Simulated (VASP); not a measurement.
# Bi2Se3 (P-1) in VASP: electric field gradients with PBE

Aim: the electric field gradients of Bi2Se3 with PBE.

All numbers are computed with VASP 6.6.1; they aren't measurements. Logs are shortened: lines on timing, memory, paths and dates and some standing lists are left out, and cuts for length are marked.

**1. The cell of the first run**

The typed cell holds 5 atoms: a = 9.910 Å, b = 9.819 Å, c = 9.795 Å, α = 24.17°, β = 24.48°, γ = 24.24°.

**2. Electric field gradients, PBE (equal xy, yz and zx shear strains of +2 %)**

INCAR

```
  ALGO = Normal
  EDIFF = 1E-8
  ENCUT = 520
  GGA = PE
  ISIF = 2
  ISMEAR = -1
  LASPH = True
  LCHARG = False
  LEFG = True
  LREAL = False
  LWAVE = False
  NBANDS = 32
  NELM = 100
  PREC = Accurate
  SIGMA = 0.03
```

KPOINTS

```
k-points
0
Gamma
  6 6 6
```

POSCAR

```
Bi2Se3
1.0
    2.1789124036      1.3121489696      9.5780047997
   -1.9640861900      1.2707189836      9.5365748138
    0.0715336865     -2.2965080533      9.5214103865
Bi Se
2 3
Direct
    0.4008000000      0.4008000000      0.4008000000
    0.5992000000      0.5992000000      0.5992000000
    0.0000000000      0.0000000000      0.0000000000
    0.2117000000      0.2117000000      0.2117000000
    0.7883000000      0.7883000000      0.7883000000
```

Potentials or basis: VASP PAW PBE potentials, release 64 (Bi_d, Se).

Command:

```
> cat potpaw_PBE.64/Bi_d/POTCAR potpaw_PBE.64/Se/POTCAR > POTCAR
> mpirun -np 1 vasp_std > vasp.out
```

OUTCAR:

```text
EDIFF = 1E-8
   ENCUT = 520
   GGA = PE
   ISIF = 2
   ISMEAR = -1
   LASPH = True
   LREAL = False
   NELM = 100
   PREC = Accurate

 ion  position               nearest neighbor table
   1  0.401  0.401  0.401-   5 2.83   5 2.84   5 2.88   3 3.05   3 3.07   3 3.11
   2  0.599  0.599  0.599-   4 2.83   4 2.84   4 2.88   3 3.05   3 3.07   3 3.11
   3  0.000  0.000  0.000-   2 3.05   1 3.05   1 3.07   2 3.07   2 3.11   1 3.11
   4  0.212  0.212  0.212-   2 2.83   2 2.84   2 2.88
   5  0.788  0.788  0.788-   1 2.83   1 2.84   1 2.88

  LATTYP: Found a triclinic cell.
 ALAT       =     4.1071994077
 B/A-ratio  =     1.0088170701
 C/A-ratio  =     2.3847658486
 COS(alpha) =     0.0146781630
 COS(beta)  =     0.2036697513
 COS(gamma) =     0.4868514561

  Lattice vectors:

 A1 = (   2.0356198765,  -3.5672270369,  -0.0151644273)
 A2 = (   4.1429985936,   0.0414299860,   0.0414299859)
 A3 = (   0.0715336865,  -2.2965080533,   9.5214103865)

Analysis of symmetry for initial positions (statically):
=====================================================================
 Subroutine PRICEL returns:
 Original cell was already a primitive cell.

 Routine SETGRP: Setting up the symmetry group for a
 triclinic supercell.

 Subroutine GETGRP returns: Found  2 space group operations
 (whereof  2 operations were pure point group operations)
 out of a pool of  2 trial point group operations.

The static configuration has the point symmetry S_2 .

Analysis of symmetry for dynamics (positions and initial velocities):
=====================================================================
 Subroutine PRICEL returns:
 Original cell was already a primitive cell.

 Routine SETGRP: Setting up the symmetry group for a
 triclinic supercell.

 Subroutine GETGRP returns: Found  2 space group operations
 (whereof  2 operations were pure point group operations)
 out of a pool of  2 trial point group operations.

The dynamic configuration has the point symmetry S_2 .

 Subroutine INISYM returns: Found  2 space group operations
 (whereof  2 operations are pure point group operations),
 and found     1 'primitive' translations

----------------------------------------------------------------------------------------

                                     Primitive cell

  volume of cell :     141.8475

  direct lattice vectors                    reciprocal lattice vectors
     2.178912404  1.312148970  9.578004800     0.239693021  0.136647145  0.031157689
    -1.964086190  1.270718984  9.536574814    -0.243144729  0.141427716  0.035938261
     0.071533686 -2.296508053  9.521410386     0.002414243 -0.279112327  0.037688071

  length of vectors
     9.909973266  9.819298370  9.794708881     0.277661643  0.283571361  0.281655659

  position of ions in fractional coordinates (direct lattice)
     0.400800000  0.400800000  0.400800000
     0.599200000  0.599200000  0.599200000
     0.000000000  0.000000000  0.000000000
     0.211700000  0.211700000  0.211700000
     0.788300000  0.788300000  0.788300000

  ion indices of the primitive-cell ions
   primitive index   ion index
                 1           1
                 2           2
                 3           3
                 4           4
                 5           5

----------------------------------------------------------------------------------------

 KPOINTS: k-points

Automatic generation of k-mesh.
 Grid dimensions read from file:
 generate k-points for:    6    6    6

 Generating k-lattice:

  Cartesian coordinates                     Fractional coordinates (reciprocal lattice)
     0.039948837  0.022774524  0.005192948     0.166666667 -0.000000000  0.000000000
    -0.040524121  0.023571286  0.005989710    -0.000000000  0.166666667 -0.000000000
     0.000402374 -0.046518721  0.006281345     0.000000000  0.000000000  0.166666667

  Length of vectors
     0.046276940  0.047261893  0.046942610

  Shift w.r.t. Gamma in fractional coordinates (k-lattice)
     0.000000000  0.000000000  0.000000000

 Subroutine IBZKPT returns following result:
 ===========================================

 Found    112 irreducible k-points:

 Following reciprocal coordinates:
            Coordinates               Weight
  0.000000  0.000000  0.000000      1.000000
  0.166667  0.000000 -0.000000      2.000000
  0.333333  0.000000  0.000000      2.000000
  0.500000  0.000000  0.000000      1.000000
  0.000000  0.166667  0.000000      2.000000
  0.166667  0.166667 -0.000000      2.000000
[... 16 lines left out ...]
  0.333333  0.000000  0.166667      2.000000
  0.500000  0.000000  0.166667      2.000000
 [... further k-points ...]
   k-points           NKPTS =    112   k-points in BZ     NKDIM =    112   number of bands    NBANDS=     32
   number of dos      NEDOS =    301   number of ions     NIONS =      5
   total plane-waves  NPLWV = 512000
   dimension x,y,z NGX =    80 NGY =   80 NGZ =   80
   dimension x,y,z NGXF=   160 NGYF=  160 NGZF=  160
   ions per type =               2   3
   NGX,Y,Z   is equivalent  to a cutoff of  13.42, 13.54, 13.58 a.u.
   NGXF,Y,Z  is equivalent  to a cutoff of  26.84, 27.09, 27.16 a.u.
 SYSTEM =  unknown system
   PREC   = accura    normal or accurate (medium, high low for compatibility)
   ISTART =      0    job   : 0-new  1-cont  2-samecut
   ICHARG =      2    charge: 1-file 2-atom 10-const
   ISPIN  =      1    spin polarized calculation?
   LNONCOLLINEAR =      F non collinear calculations
   LSORBIT =      F    spin-orbit coupling
   LASPH  =      T    aspherical Exc in radial PAW
   ENCUT  =  520.0 eV  38.22 Ry    6.18 a.u.  18.43 18.26 18.21*2*pi/ulx,y,z
   NELM   =    100;   NELMIN=  2; NELMDL= -5     # of ELM steps
   EDIFF  = 0.1E-07   stopping-criterion for ELM
   LREAL  =      F    real-space projection
   EDIFFG = 0.1E-06   stopping-criterion for IOM
   NSW    =      0    number of steps for IOM
   IBRION =     -1    ionic relax: 0-MD 1-quasi-New 2-CG
   NFREE  =      0    steps in history (QN), initial steepest desc. (CG)
   ISIF   =      2    stress and relaxation
   ISYM   =      2    0-nonsym 1-usesym 2-fastsym
   POTIM  = 0.5000    time-step for ionic-motion
   TEBEG  =    0.0;   TEEND  =   0.0 temperature during run
   PSTRESS=    0.0 pullay stress
   NELECT =      48.0000    total number of electrons
   NUPDOWN=      -1.0000    fix difference up-down
   EMIN   =  10.00;   EMAX   =-10.00  energy-range for DOS
   EFERMI =   0.00;   METHOD = LEGACY
   ISMEAR =    -1;   SIGMA  =   0.03  broadening in eV -4-tet -1-fermi 0-gaus
   EFERMI_NEDOS =   21; number of points for ismear=-14 and -15
   IALGO  =     38    algorithm
   IMIX   =      4    mixing-type and parameters
     AMIX     =   0.40;   BMIX     =  1.00
     AMIX_MAG =   1.60;   BMIX_MAG =  1.00
  volume/ion in A,a.u.               =      28.37       191.45
  Fermi-wavevector in a.u.,A,eV,Ry     =   1.140814  2.155825 17.707378  1.301456
  Thomas-Fermi vector in A             =   2.277515
   LORBIT       =      0    0 simple, 1 ext, 2 COOP (PROOUT), +10 PAW based schemes
   GGA     = PE    functional components
   LHFCALC =     F    Hartree Fock is set to
   AEXX    =    0.0000 exact exchange contribution
   IVDW    =     0    specifies the selected vdW correction
   LEPSILON=     F    determine dielectric tensor
   LRPA    =     F    only Hartree local field effects (RPA)
 non-spin polarized calculation
  energy-cutoff  :      520.00
  volume of cell :      141.85
 maximum number of plane-waves:      3852
 NGX is ok and might be reduce to    80

 number of electron      47.9999997 magnetization

 Free energy of the ion-electron system (eV)
  ---------------------------------------------------
  ext. energy  EPLUGINS =         0.00000000
  ---------------------------------------------------
  free energy    TOTEN  =       -20.13825836 eV

  energy without entropy =      -20.13818432  energy(sigma->0) =      -20.13822134

 E-fermi :   5.0754     XC(G=0):  -9.4987

 val. band max:        4.9698243961   @ k =   0.0000   0.0000   0.0000
 cond. band min:       5.1809854514   @ k =   0.0000   0.0000   0.0000
 fundamental gap:      0.2111610553
 Fermi energy:         5.0753826144

 k-point     1 :       0.0000    0.0000    0.0000
  band No.  band energies     occupation
      1     -18.1626      2.00000
      2     -18.1613      2.00000
      3     -18.1574      2.00000
      4     -18.1558      2.00000
      5     -18.1496      2.00000
      6     -18.1475      2.00000
[... 24 lines left out ...]
     31      10.8075      0.00000
     32      11.8091      0.00000

 k-point     2 :       0.1667    0.0000   -0.0000
  band No.  band energies     occupation
      1     -18.1659      2.00000
      2     -18.1641      2.00000
      3     -18.1524      2.00000
      4     -18.1510      2.00000
      5     -18.1463      2.00000
      6     -18.1443      2.00000
[... 24 lines left out ...]
     31      10.0746      0.00000
     32      11.0086      0.00000

 k-point     3 :       0.3333    0.0000    0.0000
  band No.  band energies     occupation
      1     -18.1746      2.00000
      2     -18.1712      2.00000
      3     -18.1516      2.00000
      4     -18.1481      2.00000
      5     -18.1461      2.00000
      6     -18.1446      2.00000
[... 24 lines left out ...]
     31       9.5956      0.00000
     32      11.3167      0.00000

 k-point     4 :       0.5000    0.0000    0.0000
  band No.  band energies     occupation
      1     -18.1797      2.00000
      2     -18.1753      2.00000
      3     -18.1547      2.00000
      4     -18.1488      2.00000
      5     -18.1484      2.00000
      6     -18.1439      2.00000
[... 654 lines left out ...]
     31      10.2621      0.00000
     32      10.8824      0.00000

 k-point    23 :       0.3333    0.0000    0.1667
  band No.  band energies     occupation
      1     -18.1659      2.00000
      2     -18.1632      2.00000
      3     -18.1526      2.00000
      4     -18.1514      2.00000
      5     -18.1471      2.00000
      6     -18.1462      2.00000
[... 24 lines left out ...]
     31      10.1654      0.00000
     32      10.2641      0.00000

 k-point    24 :       0.5000    0.0000    0.1667
  band No.  band energies     occupation
      1     -18.1717      2.00000
      2     -18.1683      2.00000
      3     -18.1528      2.00000
      4     -18.1507      2.00000
      5     -18.1479      2.00000
      6     -18.1454      2.00000
[... 24 lines left out ...]
     31      10.0418      0.00000
     32      10.8481      0.00000

 [... further k-points ...]

------------------------ aborting loop because EDIFF is reached ----------------------------------------

  FORCE on cell =-STRESS in cart. coord.  units (eV):
  Direction    XX          YY          ZZ          XY          YZ          ZX
  --------------------------------------------------------------------------------------
  -------------------------------------------------------------------------------------
  Total        2.7919212      1.7642192      2.3207676     -0.1489420     -1.0451790     -0.5486568
  in kB       31.5349418     19.9269767     26.2132286     -1.6823106    -11.8053689     -6.1971157
  external PRESSURE =      25.8917157 kB  Pullay stress =       0.0000000 kB

 VOLUME and BASIS-vectors are now :
 -----------------------------------------------------------------------------
  energy-cutoff  :      520.00
  volume of cell :      141.85
      direct lattice vectors                 reciprocal lattice vectors
     2.178912404  1.312148970  9.578004800     0.239693021  0.136647145  0.031157689
    -1.964086190  1.270718984  9.536574814    -0.243144729  0.141427716  0.035938261
     0.071533686 -2.296508053  9.521410386     0.002414243 -0.279112327  0.037688071

 POSITION                                       TOTAL-FORCE (eV/Angst)
 -----------------------------------------------------------------------------------
      0.11477      0.11477     11.47730         0.036026      0.068748     -0.188196
      0.17159      0.17159     17.15869        -0.036026     -0.068748      0.188196
      0.00000      0.00000      0.00000         0.000000     -0.000000      0.000000
      0.06062      0.06062      6.06224         0.085178      0.161359     -0.192059
      0.22574      0.22574     22.57375        -0.085178     -0.161359      0.192059
 -----------------------------------------------------------------------------------
    total drift:                                0.000000      0.000000     -0.000000

  FREE ENERGIE OF THE ION-ELECTRON SYSTEM (eV)
  ---------------------------------------------------
  free  energy   TOTEN  =       -20.1382583575 eV

  energy  without entropy=      -20.1381843234  energy(sigma->0) =      -20.13822134

 Electric field gradients (V/A^2)
---------------------------------------------------------------------
 ion       V_xx      V_yy      V_zz      V_xy      V_xz      V_yz
---------------------------------------------------------------------
   1     -25.136    19.783     5.353    -2.298    11.068    35.560
   2     -25.136    19.783     5.353    -2.298    11.068    35.560
   3     -36.084   -37.338    73.422     9.612     6.220     6.572
   4       6.888     8.104   -14.992     5.960     9.083     8.902
   5       6.888     8.104   -14.992     5.960     9.083     8.902
---------------------------------------------------------------------

 Electric field gradients after diagonalization (V/A^2)
 (convention: |V_zz| > |V_xx| > |V_yy|)
----------------------------------------------------------------------
 ion       V_xx      V_yy      V_zz     asymmetry (V_yy - V_xx)/ V_zz
----------------------------------------------------------------------
   1     -34.651   -14.576    49.227       0.408
   2     -34.651   -14.576    49.227       0.408
   3     -46.346   -27.884    74.229       0.249
   4      18.328     1.525   -19.853       0.846
   5      18.328     1.525   -19.853       0.846
----------------------------------------------------------------------

           NMR quadrupolar parameters

 Cq : quadrupolar parameter    Cq=e*Q*V_zz/h
 eta: asymmetry parameters     (V_yy - V_xx)/ V_zz
 Q  : nuclear electric quadrupole moment in mb (millibarn)
----------------------------------------------------------------------
 ion       Cq(MHz)       eta       Q (mb)
----------------------------------------------------------------------
   1       0.119       0.408       1.000
   2       0.119       0.408       1.000
   3       0.179       0.249       1.000
   4      -0.048       0.846       1.000
   5      -0.048       0.846       1.000
----------------------------------------------------------------------
```

Run time: 90 min. Hardware: 1 thread of Intel Xeon 8259CL, shared host; peak memory 1.1 GiB.

Results:

- Free energy: -20.1383 eV
- Pressure: 2.6 GPa
- Largest force: 0.265 eV/Å
- Band gap on the k mesh: 0.21 eV
- Largest electric field gradient by atom: Bi +49.2; Se +74.2, -19.9 (each value once) V/Å²

Forces on the atoms (eV/Å):
```
Bi   0.036  0.069 -0.188
Bi  -0.036 -0.069  0.188
Se   0.000  0.000  0.000
Se   0.085  0.161 -0.192
Se  -0.085 -0.161  0.192
```

Stress tensor (GPa, compression positive):
```
 3.15 -0.17 -0.62
-0.17  1.99 -1.18
-0.62 -1.18  2.62
```

Levels at points of the mesh, in eV from the valence-band top:
```
           k point  band 21  band 22  band 23  band 24  band 25  band 26  band 27  band 28
(0.00, 0.00, 0.00)    -1.73    -1.24    -1.18     0.00     0.21     1.35     1.46     2.11
(0.50, 0.00, 0.00)    -2.90    -2.10    -1.16    -0.50     0.96     2.01     3.02     3.30
(0.00, 0.50, 0.00)    -2.98    -2.16    -1.32    -0.60     0.71     1.88     2.87     3.14
(0.50, 0.50, 0.00)    -1.90    -1.84    -1.65    -1.09     1.29     1.88     2.61     2.94
(0.00, 0.00, 0.50)    -2.95    -2.19    -1.26    -0.53     0.80     1.94     2.94     3.02
(0.50, 0.00, 0.50)    -1.94    -1.91    -1.69    -1.03     1.26     1.90     2.57     2.81
(0.00, 0.50, 0.50)    -1.91    -1.83    -1.55    -0.89     1.43     2.08     2.65     3.08
(0.50, 0.50, 0.50)    -1.54    -1.42    -1.32    -0.45     0.62     1.64     1.78     2.02
```

Electric field gradients, principal values (V/Å²):
```tsv
atom	least	middle	greatest (by size)
1 Bi	-14.576	-34.651	49.227
2 Bi	-14.576	-34.651	49.227
3 Se	-27.884	-46.346	74.229
4 Se	1.525	18.328	-19.853
5 Se	1.525	18.328	-19.853
```

Caveat: the cell differs from its parent crystal (equal xy, yz and zx shear strains of +2 %); without QUAD_EFG the Cq values of the log hold for a quadrupole moment of 1 mb, not for the nuclei; spin-orbit coupling is left out, which moves the levels of the heavy elements. A k mesh can miss the band edges.
